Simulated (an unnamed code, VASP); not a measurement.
## SiGe2 in VASP and in the unnamed code

The input INCAR:

```
SYSTEM = SiGe2
  ALGO = Normal
  EDIFF = 1E-6
  ENCUT = 500
  GGA = PE
  GGA_COMPAT = .FALSE.
  ISIF = 2
  ISMEAR = 0
  LASPH = .TRUE.
  LCHARG = .FALSE.
  LREAL = .FALSE.
  LWAVE = .FALSE.
  NBANDS = 23
  NELM = 120
  PREC = Accurate
  SIGMA = 0.1
```

KPOINTS

```
k-points
0
G
  6 6 4
  0 0 0
```

File POSCAR:

```
SiGe2
1.0
    3.0938919000      0.0000000000      0.0000000000
   -1.5469459500      2.6793889800      0.0000000000
    0.0000000000      0.0000000000      6.3676525900
Si Ge
1 2
Direct
    0.0000000000      0.0000000000      0.0000000000
    0.0000000000      0.0000000000      0.3494276400
    0.0000000000      0.0000000000      0.6505723600
```

Input for the unnamed code:

```yaml
crystal:
  lattice:
    - [3.0938919, 0.0, 0.0]
    - [-1.54694595, 2.67938898, 0.0]
    - [0.0, 0.0, 6.36765259]
  atoms:
    - { symbol: Si, position: [0.0, 0.0, 0.0] }
    - { symbol: Ge, position: [0.0, 0.0, 0.34942764] }
    - { symbol: Ge, position: [0.0, 0.0, 0.65057236] }
basis:
  ecutwfc: 420
kpoints:
  mp_grid: { grid: [6, 6, 4] }
hamiltonian:
  xc: pbe
scf:
  occupations: { method: gaussian, width: 0.1 }
  lower_state_search: "off"
output:
  forces: true
  stress: true
  eigenvalues: true
```

Alike in both runs: task single point; functional PBE; k mesh 6 × 6 × 4; occupations gaussian, width 0.1 eV; no spin polarisation.

|  | VASP | unnamed code |
| --- | --- | --- |
| version | VASP 6.6.1 | unnamed code |
| potentials or method | VASP PAW PBE potentials, release 64 (Si, Ge_d) | scalar-relativistic, plane waves, PAW |
| plane-wave cutoff (eV) | 500 | 420 |
| valence electrons in the cell | 32 | 32 |

```csv
,VASP,unnamed code,unnamed code less VASP
gap on the k mesh at the Fermi level (eV),none,none,-
rms of the force components (eV/Å),5.054,4.799,-0.2543
```

Atom by atom the forces differ by 0.254 eV/Å (rms over components). A gap of «none» marks a metal or a gap that the smearing closes.

The k mesh is coarse, so the values compare programs but aren't converged.

Cost of the runs:

|  | VASP | unnamed code |
| --- | --- | --- |
| wall time | not given | 1.4 s |
| run on | 1 core | 1 thread |
| processor | Intel Xeon Platinum 8259CL (Skylake/Cascade Lake) | Arm Neoverse V1 |
| launch command | `mpirun -np 1 vasp_std > vasp.out` | `dft run input.yaml --threads 1 --pin off --max-ram 2560MiB --backend cpu --events-out ev --progress --plain --runs-dir out` |

Each time is that of a single run on a shared host, so it is rough. A time includes anything else that the run computed. The unnamed code was a development build.
